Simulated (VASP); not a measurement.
# As3Se2 (P4_2/mcm) in VASP: single point with PBE

Aim: the single point of As3Se2 with PBE.

All numbers are computed with VASP 6.6.1; they aren't measurements. Logs are shortened: lines on timing, memory, paths and dates and some standing lists are left out, and cuts for length are marked.

## Step 1: The cell of the first run

It takes space group P4_2/mcm (No. 132, tetragonal). The conventional cell has a = 5.314 Å, b = 5.314 Å, c = 8.322 Å, α = 90.00°, β = 90.00°, γ = 90.00°. Within 3.5 Å of As (site symmetry 222) lie 2 As at 2.66 Å and 4 Se at 2.88 Å. As (site symmetry -42m) has 4 As at 2.66 Å and 4 Se at 3.27 Å within 3.5 Å. Within 3.3 Å of Se (site symmetry m2m) lie 1 Se at 2.46 Å and 6 As at 2.88 to 3.27 Å.

The cell was generated, and may not be a known phase.

## Step 2: Single point, PBE

Input file INCAR:

```
PREC = Accurate
ENCUT = 500
EDIFF = 1E-6
ISMEAR = 0
SIGMA = 0.2
LREAL = F
LASPH = T
NELM = 120
ALGO = Normal
ISIF = 2
LWAVE = F
LCHARG = F
GGA = PE
NBANDS = 38
GGA_COMPAT = F
```

Input file KPOINTS:

```
Automatic mesh
0
Gamma
  3 3 3
```

Input file POSCAR:

```
As3Se2
1.0
    5.3135219348      0.0000000000      0.0000000000
    0.0000000000      5.3135219348      0.0000000000
    0.0000000000      0.0000000000      8.3223228264
As Se
6 4
Direct
    0.5000000000      0.0000000000      0.7500000000
    0.5000000000      0.0000000000      0.2500000000
    0.0000000000      0.5000000000      0.7500000000
    0.0000000000      0.5000000000      0.2500000000
    0.0000000000      0.0000000000      0.7500000000
    0.0000000000      0.0000000000      0.2500000000
    0.6634677051      0.3365322949      0.0000000000
    0.3365322949      0.6634677051      0.0000000000
    0.3365322949      0.3365322949      0.5000000000
    0.6634677051      0.6634677051      0.5000000000
```

Potentials or basis: VASP PAW PBE potentials, release 64 (As, Se).

Launch:

```
cat potpaw_PBE.64/As/POTCAR potpaw_PBE.64/Se/POTCAR > POTCAR
mpirun -np 1 vasp_std > vasp.out
```

OUTCAR:

```text
PREC = Accurate
   ENCUT = 500
   EDIFF = 1E-6
   ISMEAR = 0
   LREAL = F
   LASPH = T
   NELM = 120
   ISIF = 2
   GGA = PE

 ion  position               nearest neighbor table
   1  0.500  0.000  0.750-   5 2.66   5 2.66
   2  0.500  0.000  0.250-   6 2.66   6 2.66
   3  0.000  0.500  0.750-   5 2.66   5 2.66
   4  0.000  0.500  0.250-   6 2.66   6 2.66
   5  0.000  0.000  0.750-   1 2.66   3 2.66   3 2.66   1 2.66
   6  0.000  0.000  0.250-   2 2.66   4 2.66   4 2.66   2 2.66
   7  0.663  0.337  0.000-   8 2.46
   8  0.337  0.663  0.000-   7 2.46
   9  0.337  0.337  0.500-  10 2.46
  10  0.663  0.663  0.500-   9 2.46

  LATTYP: Found a simple tetragonal cell.
 ALAT       =     5.3135219348
 C/A-ratio  =     1.5662535939

  Lattice vectors:

 A1 = (   5.3135219348,   0.0000000000,   0.0000000000)
 A2 = (   0.0000000000,   5.3135219348,   0.0000000000)
 A3 = (   0.0000000000,   0.0000000000,   8.3223228264)

Analysis of symmetry for initial positions (statically):
=====================================================================
 Subroutine PRICEL returns:
 Original cell was already a primitive cell.

 Routine SETGRP: Setting up the symmetry group for a
 simple tetragonal supercell.

 Subroutine GETGRP returns: Found 16 space group operations
 (whereof  8 operations were pure point group operations)
 out of a pool of 16 trial point group operations.

The static configuration has the point symmetry D_2h.
 The point group associated with its full space group is D_4h.

Analysis of symmetry for dynamics (positions and initial velocities):
=====================================================================
 Subroutine PRICEL returns:
 Original cell was already a primitive cell.

 Routine SETGRP: Setting up the symmetry group for a
 simple tetragonal supercell.

 Subroutine GETGRP returns: Found 16 space group operations
 (whereof  8 operations were pure point group operations)
 out of a pool of 16 trial point group operations.

The dynamic configuration has the point symmetry D_2h.
 The point group associated with its full space group is D_4h.

 Subroutine INISYM returns: Found 16 space group operations
 (whereof  8 operations are pure point group operations),
 and found     1 'primitive' translations

----------------------------------------------------------------------------------------

[... 96 lines left out ...]
   ISYM   =      2    0-nonsym 1-usesym 2-fastsym
   POTIM  = 0.5000    time-step for ionic-motion
   TEBEG  =    0.0;   TEEND  =   0.0 temperature during run
   PSTRESS=    0.0 pullay stress
   NELECT =      54.0000    total number of electrons
   NUPDOWN=      -1.0000    fix difference up-down
   EMIN   =  10.00;   EMAX   =-10.00  energy-range for DOS
   EFERMI =   0.00;   METHOD = LEGACY
   ISMEAR =     0;   SIGMA  =   0.20  broadening in eV -4-tet -1-fermi 0-gaus
   EFERMI_NEDOS =   21; number of points for ismear=-14 and -15
   IALGO  =     38    algorithm
   IMIX   =      4    mixing-type and parameters
     AMIX     =   0.40;   BMIX     =  1.00
     AMIX_MAG =   1.60;   BMIX_MAG =  1.00
  volume/ion in A,a.u.               =      23.50       158.56
  Fermi-wavevector in a.u.,A,eV,Ry     =   1.002774  1.894967 13.681406  1.005555
  Thomas-Fermi vector in A             =   2.135283
   LORBIT       =      0    0 simple, 1 ext, 2 COOP (PROOUT), +10 PAW based schemes
   GGA     = PE    functional components
   LHFCALC =     F    Hartree Fock is set to
   AEXX    =    0.0000 exact exchange contribution
   IVDW    =     0    specifies the selected vdW correction
   LEPSILON=     F    determine dielectric tensor
   LRPA    =     F    only Hartree local field effects (RPA)
 non-spin polarized calculation
 Gauss-broadening in eV      SIGMA  =   0.20
  energy-cutoff  :      500.00
  volume of cell :      234.97
 maximum number of plane-waves:      5994
 NGX is ok and might be reduce to    40

 number of electron      53.9999995 magnetization

 Free energy of the ion-electron system (eV)
  ---------------------------------------------------
  ext. energy  EPLUGINS =         0.00000000
  ---------------------------------------------------
  free energy    TOTEN  =       -39.47813551 eV

  energy without entropy =      -39.38100311  energy(sigma->0) =      -39.42956931

 E-fermi :   4.4513     XC(G=0):  -9.6212

 val. band max:        4.4493249422   @ k =   0.0000   0.0000   0.0000
 cond. band min:       4.5237370791   @ k =   0.3333   0.3333   0.3333
 fundamental gap:      0.0744121369
 Fermi energy:         4.4512562780

 k-point     1 :       0.0000    0.0000    0.0000
  band No.  band energies     occupation
      1     -11.1481      2.00000
      2     -10.4284      2.00000
      3      -8.5644      2.00000
      4      -8.0979      2.00000
      5      -8.0979      2.00000
      6      -7.5411      2.00000
[... 235 lines left out ...]
     37       7.3615      0.00000
     38       7.6067      0.00000

------------------------ aborting loop because EDIFF is reached ----------------------------------------

  FORCE on cell =-STRESS in cart. coord.  units (eV):
  Direction    XX          YY          ZZ          XY          YZ          ZX
  --------------------------------------------------------------------------------------
  -------------------------------------------------------------------------------------
  Total       -0.2069468     -0.2069468     -0.3191885      0.0000000      0.0000000      0.0000000
  in kB       -1.4111064     -1.4111064     -2.1764480      0.0000000      0.0000000      0.0000000
  external PRESSURE =      -1.6662203 kB  Pullay stress =       0.0000000 kB

 VOLUME and BASIS-vectors are now :
 -----------------------------------------------------------------------------
  energy-cutoff  :      500.00
  volume of cell :      234.97
      direct lattice vectors                 reciprocal lattice vectors
     5.313521935  0.000000000  0.000000000     0.188199091  0.000000000  0.000000000
     0.000000000  5.313521935  0.000000000     0.000000000  0.188199091  0.000000000
     0.000000000  0.000000000  8.322322826     0.000000000  0.000000000  0.120158761

 POSITION                                       TOTAL-FORCE (eV/Angst)
 -----------------------------------------------------------------------------------
      2.65676      0.00000      6.24174         0.000000     -0.000000      0.000000
      2.65676      0.00000      2.08058         0.000000      0.000000      0.000000
      0.00000      2.65676      6.24174         0.000000      0.000000      0.000000
      0.00000      2.65676      2.08058         0.000000      0.000000     -0.000000
      0.00000      0.00000      6.24174         0.000000     -0.000000     -0.000000
      0.00000      0.00000      2.08058         0.000000      0.000000     -0.000000
      3.52535      1.78817      0.00000         0.006106     -0.006106      0.000000
      1.78817      3.52535      0.00000        -0.006106      0.006106      0.000000
      1.78817      1.78817      4.16116        -0.006106     -0.006106      0.000000
      3.52535      3.52535      4.16116         0.006106      0.006106     -0.000000
 -----------------------------------------------------------------------------------
    total drift:                               -0.000000     -0.000000     -0.000000

  FREE ENERGIE OF THE ION-ELECTRON SYSTEM (eV)
  ---------------------------------------------------
  free  energy   TOTEN  =       -39.4781355075 eV

  energy  without entropy=      -39.3810031140  energy(sigma->0) =      -39.42956931
```

OSZICAR:

```text
N       E                     dE             d eps       ncg     rms          rms(c)
DAV:   1     0.247502241918E+03    0.24750E+03   -0.21233E+04   456   0.116E+03
DAV:   2    -0.171618484672E+02   -0.26466E+03   -0.25616E+03   568   0.194E+02
DAV:   3    -0.392599193169E+02   -0.22098E+02   -0.21643E+02   560   0.564E+01
DAV:   4    -0.397043008428E+02   -0.44438E+00   -0.43988E+00   570   0.838E+00
DAV:   5    -0.397118687494E+02   -0.75679E-02   -0.75621E-02   544   0.987E-01    0.884E+00
DAV:   6    -0.394833061471E+02    0.22856E+00   -0.62649E-01   572   0.291E+00    0.556E+00
DAV:   7    -0.394763801980E+02    0.69259E-02   -0.20452E-01   514   0.164E+00    0.143E+00
DAV:   8    -0.394779783307E+02   -0.15981E-02   -0.94721E-03   578   0.393E-01    0.201E-01
DAV:   9    -0.394780722396E+02   -0.93909E-04   -0.16241E-03   526   0.154E-01    0.898E-02
DAV:  10    -0.394781133488E+02   -0.41109E-04   -0.21159E-04   532   0.630E-02    0.258E-02
DAV:  11    -0.394781337521E+02   -0.20403E-04   -0.57866E-05   582   0.281E-02    0.135E-02
DAV:  12    -0.394781354446E+02   -0.16924E-05   -0.85503E-06   530   0.121E-02    0.599E-03
DAV:  13    -0.394781355075E+02   -0.62908E-07   -0.11901E-06   298   0.462E-03
   1 F= -.39478136E+02 E0= -.39429569E+02  d E =-.971324E-01
```

It took 38 s on 1 thread of Intel Xeon 8481C, shared host; peak memory 0.3 GiB.

What came out:

```
Free energy            : -39.4781 eV
Pressure               : -0.2 GPa
Largest force          : 0.009 eV/Å
Band gap on the k mesh : zero (bands 27 and 28 overlap by 0.51 eV)
```

Forces on the atoms (eV/Å):
```
As   0.000  0.000  0.000
As   0.000  0.000  0.000
As   0.000  0.000  0.000
As   0.000  0.000  0.000
As   0.000  0.000  0.000
As   0.000  0.000  0.000
Se   0.006 -0.006  0.000
Se  -0.006  0.006  0.000
Se  -0.006 -0.006  0.000
Se   0.006  0.006  0.000
```

Caveat: the k points lie up to 0.39 Å⁻¹ apart, too coarse for converged energies and pressures of a metal.

The gap in the log of VASP goes by the Fermi energy; the results here count the filled bands.